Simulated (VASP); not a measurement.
# MnB5 (P-6m2) in VASP: a series of runs

Runs on MnB5. Level: PBE. Tasks: single point.

Everything below comes from runs of VASP 6.6.1. Logs are shortened: lines on timing, memory, paths and dates and some standing lists are left out, and cuts for length are marked.

## (1) The cell of the first run

Symmetry: P-6m2, No. 187, hexagonal system. Conventional cell: a = 2.934 Å, b = 2.934 Å, c = 6.052 Å, α = 90.00°, β = 90.00°, γ = 120.00°. Within 3.0 Å of Mn (site symmetry -6m2) lie 12 B at 2.21 to 2.41 Å and 6 Mn at 2.93 Å. B (site symmetry -6m2) has 8 B at 1.60 to 2.14 Å within 2.2 Å. B (site symmetry 3m) has 4 B at 1.60 to 1.72 Å within 2.1 Å. B (site symmetry 3m) has 6 B at 1.72 to 2.14 Å within 2.3 Å.

## (2) Single point, PBE, collinear spin, ferromagnetic start

Contents of INCAR:

```
SYSTEM = MnB5
PREC = Accurate
ENCUT = 500
EDIFF = 1E-6
ISMEAR = 0
SIGMA = 0.2
LREAL = .False.
LASPH = .True.
NELM = 200
ALGO = Normal
ISIF = 2
LWAVE = .False.
LCHARG = .False.
ISPIN = 2
MAGMOM = 4 0 0 0 0 0
LORBIT = 11
LMAXMIX = 4
GGA = PE
NBANDS = 27
GGA_COMPAT = .False.
```

Contents of KPOINTS:

```
regular mesh
0
Gamma
  6 6 3
  0 0 0
```

Contents of POSCAR:

```
MnB5
1.0
    2.9339145054      0.0000000000      0.0000000000
   -1.4669572527      2.5408444942      0.0000000000
    0.0000000000      0.0000000000      6.0524256789
Mn B
1 5
Direct
    0.0000000000      0.0000000000      0.0000000000
    0.3333333333      0.6666666667      0.5000000000
    0.3333333333      0.6666666667      0.7643534097
    0.3333333333      0.6666666667      0.2356465903
    0.6666666667      0.3333333333      0.7173015985
    0.6666666667      0.3333333333      0.2826984015
```

Potentials or basis: VASP PAW PBE potentials, release 64 (Mn_pv, B).

On the command line:

```bash
> cat potpaw_PBE.64/Mn_pv/POTCAR potpaw_PBE.64/B/POTCAR > POTCAR
> mpirun -np 1 vasp_std > vasp.out
```

OUTCAR:

```text
SYSTEM = MnB5
   PREC = Accurate
   ENCUT = 500
   EDIFF = 1E-6
   ISMEAR = 0
   LREAL = .False.
   LASPH = .True.
   NELM = 200
   ISIF = 2
   ISPIN = 2
   LORBIT = 11
   GGA = PE

 ion  position               nearest neighbor table
   1  0.000  0.000  0.000-   3 2.21   4 2.21   3 2.21   4 2.21   3 2.21   4 2.21   5 2.41   6 2.41
                             5 2.41   6 2.41   5 2.41   6 2.41
   2  0.333  0.667  0.500-   3 1.60   4 1.60   5 2.14   6 2.14   5 2.14   6 2.14   5 2.14   6 2.14

   3  0.333  0.667  0.764-   2 1.60   5 1.72   5 1.72   5 1.72   1 2.21   1 2.21   1 2.21
   4  0.333  0.667  0.236-   2 1.60   6 1.72   6 1.72   6 1.72   1 2.21   1 2.21   1 2.21
   5  0.667  0.333  0.717-   3 1.72   3 1.72   3 1.72   2 2.14   2 2.14   2 2.14   1 2.41   1 2.41
                             1 2.41
   6  0.667  0.333  0.283-   4 1.72   4 1.72   4 1.72   2 2.14   2 2.14   2 2.14   1 2.41   1 2.41
                             1 2.41

  LATTYP: Found a hexagonal cell.
 ALAT       =     2.9339145054
 C/A-ratio  =     2.0629182165

  Lattice vectors:

 A1 = (   2.9339145054,   0.0000000000,   0.0000000000)
 A2 = (  -1.4669572527,   2.5408444942,   0.0000000000)
 A3 = (   0.0000000000,   0.0000000000,   6.0524256789)

Analysis of symmetry for initial positions (statically):
=====================================================================
 Subroutine PRICEL returns:
 Original cell was already a primitive cell.

 Routine SETGRP: Setting up the symmetry group for a
 hexagonal supercell.

 Subroutine GETGRP returns: Found 12 space group operations
 (whereof 12 operations were pure point group operations)
 out of a pool of 24 trial point group operations.

The static configuration has the point symmetry D_3h.

Analysis of symmetry for dynamics (positions and initial velocities):
=====================================================================
 Subroutine PRICEL returns:
 Original cell was already a primitive cell.

 Routine SETGRP: Setting up the symmetry group for a
 hexagonal supercell.

 Subroutine GETGRP returns: Found 12 space group operations
 (whereof 12 operations were pure point group operations)
 out of a pool of 24 trial point group operations.

The dynamic configuration has the point symmetry D_3h.

Analysis of structural, dynamic, and magnetic symmetry:
=====================================================================
 Subroutine PRICEL returns:
 Original cell was already a primitive cell.

 Routine SETGRP: Setting up the symmetry group for a
 hexagonal supercell.

 Subroutine GETGRP returns: Found 12 space group operations
 (whereof 12 operations were pure point group operations)
 out of a pool of 24 trial point group operations.

The overall configuration has the point symmetry D_3h.

 Subroutine INISYM returns: Found 12 space group operations
 (whereof 12 operations are pure point group operations),
 and found     1 'primitive' translations

----------------------------------------------------------------------------------------

                                     Primitive cell

  volume of cell :      45.1185

  direct lattice vectors                    reciprocal lattice vectors
     2.933914505  0.000000000  0.000000000     0.340841561  0.196784967  0.000000000
    -1.466957253  2.540844494  0.000000000     0.000000000  0.393569934  0.000000000
     0.000000000  0.000000000  6.052425679     0.000000000  0.000000000  0.165223012

  length of vectors
     2.933914505  2.933914505  6.052425679     0.393569934  0.393569934  0.165223012

  position of ions in fractional coordinates (direct lattice)
     0.000000000  0.000000000  0.000000000
     0.333333333  0.666666667  0.500000000
     0.333333333  0.666666667  0.764353410
     0.333333333  0.666666667  0.235646590
     0.666666667  0.333333333  0.717301599
     0.666666667  0.333333333  0.282698401

  ion indices of the primitive-cell ions
   primitive index   ion index
                 1           1
                 2           2
                 3           3
                 4           4
                 5           5
                 6           6

[... 39 lines left out ...]
  0.166667  0.166667  0.333333     12.000000
  0.333333  0.166667  0.333333     24.000000
  0.333333  0.333333  0.333333      4.000000
   k-points           NKPTS =     14   k-points in BZ     NKDIM =     14   number of bands    NBANDS=     27
   number of dos      NEDOS =    301   number of ions     NIONS =      6
   total plane-waves  NPLWV =  27648
   dimension x,y,z NGX =    24 NGY =   24 NGZ =   48
   dimension x,y,z NGXF=    48 NGYF=   48 NGZF=   96
   ions per type =               1   5
   NGX,Y,Z   is equivalent  to a cutoff of  13.60, 13.60, 13.18 a.u.
   NGXF,Y,Z  is equivalent  to a cutoff of  27.20, 27.20, 26.37 a.u.
 SYSTEM =  MnB5
   PREC   = accura    normal or accurate (medium, high low for compatibility)
   ISTART =      0    job   : 0-new  1-cont  2-samecut
   ICHARG =      2    charge: 1-file 2-atom 10-const
   ISPIN  =      2    spin polarized calculation?
   LNONCOLLINEAR =      F non collinear calculations
   LSORBIT =      F    spin-orbit coupling
   LASPH  =      T    aspherical Exc in radial PAW
   ENCUT  =  500.0 eV  36.75 Ry    6.06 a.u.   5.35  5.35 11.03*2*pi/ulx,y,z
   NELM   =    200;   NELMIN=  2; NELMDL= -5     # of ELM steps
   EDIFF  = 0.1E-05   stopping-criterion for ELM
   LREAL  =      F    real-space projection
   EDIFFG = 0.1E-04   stopping-criterion for IOM
   NSW    =      0    number of steps for IOM
   IBRION =     -1    ionic relax: 0-MD 1-quasi-New 2-CG
   NFREE  =      0    steps in history (QN), initial steepest desc. (CG)
   ISIF   =      2    stress and relaxation
   ISYM   =      2    0-nonsym 1-usesym 2-fastsym
   POTIM  = 0.5000    time-step for ionic-motion
   TEBEG  =    0.0;   TEEND  =   0.0 temperature during run
   PSTRESS=    0.0 pullay stress
   NELECT =      28.0000    total number of electrons
   NUPDOWN=      -1.0000    fix difference up-down
   EMIN   =  10.00;   EMAX   =-10.00  energy-range for DOS
   EFERMI =   0.00;   METHOD = LEGACY
   ISMEAR =     0;   SIGMA  =   0.20  broadening in eV -4-tet -1-fermi 0-gaus
   EFERMI_NEDOS =   21; number of points for ismear=-14 and -15
   IALGO  =     38    algorithm
   IMIX   =      4    mixing-type and parameters
     AMIX     =   0.40;   BMIX     =  1.00
     AMIX_MAG =   1.60;   BMIX_MAG =  1.00
  volume/ion in A,a.u.               =       7.52        50.75
  Fermi-wavevector in a.u.,A,eV,Ry     =   1.396398  2.638809 26.530367  1.949927
  Thomas-Fermi vector in A             =   2.519756
   LORBIT       =     11    0 simple, 1 ext, 2 COOP (PROOUT), +10 PAW based schemes
   GGA     = PE    functional components
   LHFCALC =     F    Hartree Fock is set to
   AEXX    =    0.0000 exact exchange contribution
   IVDW    =     0    specifies the selected vdW correction
   LEPSILON=     F    determine dielectric tensor
   LRPA    =     F    only Hartree local field effects (RPA)
 spin polarized calculation
 Gauss-broadening in eV      SIGMA  =   0.20
  energy-cutoff  :      500.00
  volume of cell :       45.12
 maximum number of plane-waves:      1162
 NGX is ok and might be reduce to    24

 number of electron      28.0000013 magnetization       2.0617421

 Free energy of the ion-electron system (eV)
  ---------------------------------------------------
  ext. energy  EPLUGINS =         0.00000000
  ---------------------------------------------------
  free energy    TOTEN  =       -41.77826078 eV

  energy without entropy =      -41.75025156  energy(sigma->0) =      -41.76425617

 E-fermi :   8.1769     XC(G=0): -12.4667

 val. band max:        8.1449434834   @ k =   0.3333   0.3333   0.0000
 cond. band min:       8.2883196825   @ k =   0.1667  -0.0000   0.3333
 fundamental gap:      0.1433761991
 Fermi energy:         8.1769083284

 spin component 1

 k-point     1 :       0.0000    0.0000    0.0000
  band No.  band energies     occupation
      1     -41.0602      1.00000
      2     -41.0602      1.00000
      3     -40.9925      1.00000
      4      -7.2796      1.00000
      5      -4.8176      1.00000
      6      -1.9853      1.00000
[... 395 lines left out ...]
     25      20.0853      0.00000
     26      20.9059      0.00000
 Fermi energy:         8.1769083284

 spin component 2

 k-point     1 :       0.0000    0.0000    0.0000
  band No.  band energies     occupation
      1     -39.0043      1.00000
      2     -38.7523      1.00000
      3     -38.7523      1.00000
      4      -7.2229      1.00000
      5      -4.7905      1.00000
      6      -1.9155      1.00000
[... 395 lines left out ...]
     25      20.2198      0.00000
     26      20.9651      0.00000
 [bands above 26 left out]

------------------------ aborting loop because EDIFF is reached ----------------------------------------

  FORCE on cell =-STRESS in cart. coord.  units (eV):
  Direction    XX          YY          ZZ          XY          YZ          ZX
  --------------------------------------------------------------------------------------
  -------------------------------------------------------------------------------------
  Total        0.1749848      0.1749848     -0.0447931      0.0000000     -0.0000000      0.0000000
  in kB        6.2137810      6.2137810     -1.5906214      0.0000000     -0.0000000      0.0000000
  external PRESSURE =       3.6123135 kB  Pullay stress =       0.0000000 kB

 VOLUME and BASIS-vectors are now :
 -----------------------------------------------------------------------------
  energy-cutoff  :      500.00
  volume of cell :       45.12
      direct lattice vectors                 reciprocal lattice vectors
     2.933914505  0.000000000  0.000000000     0.340841561  0.196784967  0.000000000
    -1.466957253  2.540844494  0.000000000     0.000000000  0.393569934  0.000000000
     0.000000000  0.000000000  6.052425679     0.000000000  0.000000000  0.165223012

 POSITION                                       TOTAL-FORCE (eV/Angst)
 -----------------------------------------------------------------------------------
      0.00000      0.00000      0.00000        -0.000000     -0.000000      0.000000
     -0.00000      1.69390      3.02621         0.000000     -0.000000      0.000000
     -0.00000      1.69390      4.62619         0.000000     -0.000000      0.017715
     -0.00000      1.69390      1.42623        -0.000000     -0.000000     -0.017715
      1.46696      0.84695      4.34141        -0.000000     -0.000000     -0.007769
      1.46696      0.84695      1.71101        -0.000000      0.000000      0.007769
 -----------------------------------------------------------------------------------
    total drift:                                0.000000     -0.000000      0.000000

  FREE ENERGIE OF THE ION-ELECTRON SYSTEM (eV)
  ---------------------------------------------------
  free  energy   TOTEN  =       -41.7782607823 eV

  energy  without entropy=      -41.7502515582  energy(sigma->0) =      -41.76425617

 total charge

# of ion       s       p       d       tot
------------------------------------------
    1        0.278   6.335   5.232  11.845
    2        0.714   1.150   0.000   1.864
    3        0.708   1.476   0.000   2.183
    4        0.708   1.476   0.000   2.183
    5        0.677   1.212   0.000   1.889
    6        0.677   1.212   0.000   1.889
--------------------------------------------------
tot          3.762  12.860   5.232  21.854

 magnetization (x)

# of ion       s       p       d       tot
------------------------------------------
    1        0.007   0.011   2.017   2.035
    2       -0.010   0.021   0.000   0.011
    3       -0.009  -0.031   0.000  -0.040
    4       -0.009  -0.031   0.000  -0.040
    5        0.017   0.012   0.000   0.028
    6        0.017   0.012   0.000   0.028
--------------------------------------------------
tot          0.013  -0.007   2.017   2.022
```

Run time: 41 s. Hardware: 1 thread of Intel Xeon 8481C, shared host; peak memory 0.19 GiB.

What came out:

```
Free energy                                           : -41.7783 eV
Pressure                                              : 0.4 GPa
Largest force                                         : 0.018 eV/Å
Net moment                                            : 2.06 μB per cell
Site moments                                          : Mn +2.04; B +0.01, -0.04, +0.03 (each value once) μB
Valence electrons inside the program's atomic spheres : Mn 11.85; B 1.86, 2.18, 1.89 (each value once)
```

Forces in eV/Å, atoms in the order of the input:
```
Mn   0.000  0.000  0.000
B    0.000  0.000  0.000
B    0.000  0.000  0.018
B    0.000  0.000 -0.018
B    0.000  0.000 -0.008
B    0.000  0.000  0.008
```

Caveat: the k points lie up to 0.41 Å⁻¹ apart; a cell with one magnetic atom can't hold antiferromagnetic order, which such compounds often take.

(Part 1 of 2 ends here.)
